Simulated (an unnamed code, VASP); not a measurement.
# SnO2 in VASP and in the unnamed code

```
Sn O
1.0
     4.74326    0.00000    0.00000
     0.00000    4.74326    0.00000
     0.00000    0.00000    3.19779
Sn O
2 4
Direct
  0.00000 0.00000 0.00000
  0.50000 0.50000 0.50000
  0.30575 0.30575 0.00000
  0.69425 0.69425 0.00000
  0.19425 0.80575 0.50000
  0.80575 0.19425 0.50000
```

Alike in both runs: functional r2SCAN; dispersion rVV10; k mesh 6 × 6 × 8; occupations gaussian, width 0.02 eV; no spin polarisation.

The unnamed code relaxed the structure, and its values are those at the end. VASP's run is a single point on that final structure, the one shown.

```csv
,VASP,unnamed code
version,VASP 6.6.1,unnamed code
potentials or method,"VASP PAW PBE potentials, release 64 (Sn_d, O)","scalar-relativistic, plane waves, PAW"
plane-wave cutoff (eV),660,500
valence electrons in the cell,52,52
```

```tsv
	VASP	unnamed code	unnamed code less VASP
gap on the k mesh at the Fermi level (eV)	1.86	1.84	-0.014
least direct gap on the mesh (eV)	1.86	1.84	-0.014
pressure (GPa)	1.2	0.0	-1.23
rms of the force components (eV/Å)	0.013	0.000	-0.0134
```

VASP's potentials were made for PBE, not for r2SCAN.

Cost of the runs:

- unnamed code: 25 s of wall time on 4 threads of an Intel Xeon Platinum 8488C (Sapphire Rapids), started by `dft run input.yaml --threads 4 --pin off --max-ram 12288MiB --backend cpu --events-out ev --progress --plain --runs-dir out`.

Each run was timed once on a shared host, so it is rough. The unnamed code's time covers its whole relaxation, of 6 steps. The unnamed code was a development build. These times show the scale of the cost.
